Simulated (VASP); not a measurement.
Write the native input for VASP 6.6.1 that does the following.

```
Task                    : single point
Functional              : PBE
Potentials or basis     : VASP PAW PBE potentials, release 64 (I, Ga_d, Au)
Cutoff                  : 400 eV
k mesh                  : 5 × 5 × 5
Occupations             : fermi-dirac, width 0.1 eV
Spin                    : no spin polarisation
Dipole correction       : no
k mesh for the DOS      : 8 × 8 × 8
Occupations for the DOS : tetrahedron
Further INCAR settings  : ALGO = Normal; EDIFF = 1e-06
```

Crystal: GaAuI4.

```
I Ga Au
1.0
     0.00000    6.19755    0.00000
     6.19755    0.00000    0.00000
     3.09878    3.09878   -5.81887
I Ga Au
4 1 1
Direct
  0.63705 0.62495 0.24778
  0.37505 0.88483 0.75222
  0.11517 0.12727 0.24778
  0.87273 0.36295 0.75222
  0.75000 0.25000 0.50000
  0.50000 0.50000 0.00000
```

The input as run:

POSCAR

```
GaAuI4
1.0
    0.0000000000      6.1975540000      0.0000000000
    6.1975540000      0.0000000000      0.0000000000
    3.0987770000      3.0987770000     -5.8188740000
I Ga Au
4 1 1
Direct
    0.6370500000      0.6249500000      0.2477800000
    0.3750500000      0.8848300000      0.7522200000
    0.1151700000      0.1272700000      0.2477800000
    0.8727300000      0.3629500000      0.7522200000
    0.7500000000      0.2500000000      0.5000000000
    0.5000000000      0.5000000000      0.0000000000
```

INCAR.step1

```
ALGO     = Normal         # electronic algorithm
EDIFF    = 1E-6           # SCF threshold, eV
ENCUT    = 400            # plane-wave cutoff, eV
GGA      = PE             # functional
GGA_COMPAT= F            
ISIF     = 2              # what is computed and relaxed
ISMEAR   = -1             # smearing method
LASPH    = T              # aspherical terms in the spheres
LCHARG   = T              # write CHGCAR
LMAXMIX  = 4              # l up to which the mixer works
LORBIT   = 11             # projections on sites
LREAL    = F              # projectors in reciprocal space
LWAVE    = F              # write WAVECAR
NBANDS   = 35             # bands
NEDOS    = 2001           # points of the DOS
NELM     = 120            # most SCF steps
PREC     = Accurate       # precision mode
SIGMA    = 0.1            # smearing width, eV
```

KPOINTS.step1

```
k-points
0
Gamma
  5 5 5
```

INCAR.step2

```
ALGO     = Normal         # electronic algorithm
EDIFF    = 1E-6           # SCF threshold, eV
ENCUT    = 400            # plane-wave cutoff, eV
GGA      = PE             # functional
GGA_COMPAT= F            
ICHARG   = 11             # starting density
ISIF     = 2              # what is computed and relaxed
ISMEAR   = -5             # smearing method
LASPH    = T              # aspherical terms in the spheres
LCHARG   = F              # write CHGCAR
LMAXMIX  = 4              # l up to which the mixer works
LORBIT   = 11             # projections on sites
LREAL    = F              # projectors in reciprocal space
LWAVE    = F              # write WAVECAR
NEDOS    = 1001           # points of the DOS
NELM     = 120            # most SCF steps
PREC     = Accurate       # precision mode
SIGMA    = 0.1            # smearing width, eV
```

KPOINTS.step2

```
k-points
0
Gamma
  8 8 8
```

Potentials or basis: VASP PAW PBE potentials, release 64 (I, Ga_d, Au).

Command:

```console
$ cat potpaw_PBE.64/I/POTCAR potpaw_PBE.64/Ga_d/POTCAR potpaw_PBE.64/Au/POTCAR > POTCAR
$ cp INCAR.step1 INCAR
$ cp KPOINTS.step1 KPOINTS
$ mpirun -np 1 vasp_std > vasp.out
$ cp INCAR.step2 INCAR
$ cp KPOINTS.step2 KPOINTS
$ mpirun -np 1 vasp_std > vasp.out
```

Results of the run:

| Property | Result |
| --- | --- |
| Valence electrons inside the program's atomic spheres | I 4.30; Ga 11.55; Au 9.77 |

It took 5.9 min on 1 thread of Intel Xeon 8481C, with other jobs on the host, peak memory 0.51 GiB.
